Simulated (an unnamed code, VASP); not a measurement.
## One calculation of BaTiO3, two programs

```xyz
5
Lattice="3.9855 0.0000 0.0000 0.0000 2.8369 2.8451 0.0000 -2.8369 2.8451" Properties=species:S:1:pos:R:3 pbc="T T T"
Ba    0.0000    0.0000    0.0000
Ti    1.9928    0.0000    2.9157
O     1.9928    1.3804    4.2594
O     1.9928   -1.3804    4.2594
O     0.0000    0.0000    2.7735
```

Alike in both runs: functional RPBE; k mesh 7 × 7 × 7; occupations fermi-dirac, width 0.05 eV; no spin polarisation.

|  | VASP | unnamed code |
| --- | --- | --- |
| version | VASP 6.6.1 | unnamed code |
| potentials or method | VASP PAW PBE potentials, release 64 (Ba_sv, Ti_sv, O) | unnamed-code PAW |
| plane-wave cutoff (eV) | 520 | 420 |
| valence electrons in the cell | 40 | 40 |
| task | single point | band structure |

|  | VASP | unnamed code | unnamed code less VASP |
| --- | --- | --- | --- |
| gap on the k mesh at the Fermi level (eV) | 1.96 | 2.02 | +0.063 |
| least direct gap on the mesh (eV) | 2.10 | 2.12 | +0.022 |
| pressure (GPa) | 8.4 | 6.6 | -1.75 |
| traceless stress, the component that is largest in VASP (GPa) | -0.39 | -0.39 | 0.000 |
| rms of the force components (eV/Å) | 0.123 | 0.125 | +0.0014 |

VASP's potentials were made for PBE, not for RPBE. Atom by atom the forces differ by 0.009 eV/Å (rms over components).

Neither program's run includes spin-orbit coupling. Noted on the unnamed code's run: the k mesh misses the band edges, so the gap on the mesh is wider than the one along the path.

Time and hardware:

- unnamed code: 18 s of wall time on 2 threads of an Arm Neoverse V1, started by `dft run input.yaml --threads 2 --pin off --max-ram 5632MiB --backend cpu --events-out ev --progress --plain --runs-dir out`.

Each run was timed once on a host shared with other jobs, which can slow it. A run may also have computed things that aren't shown. The unnamed code was a development build.
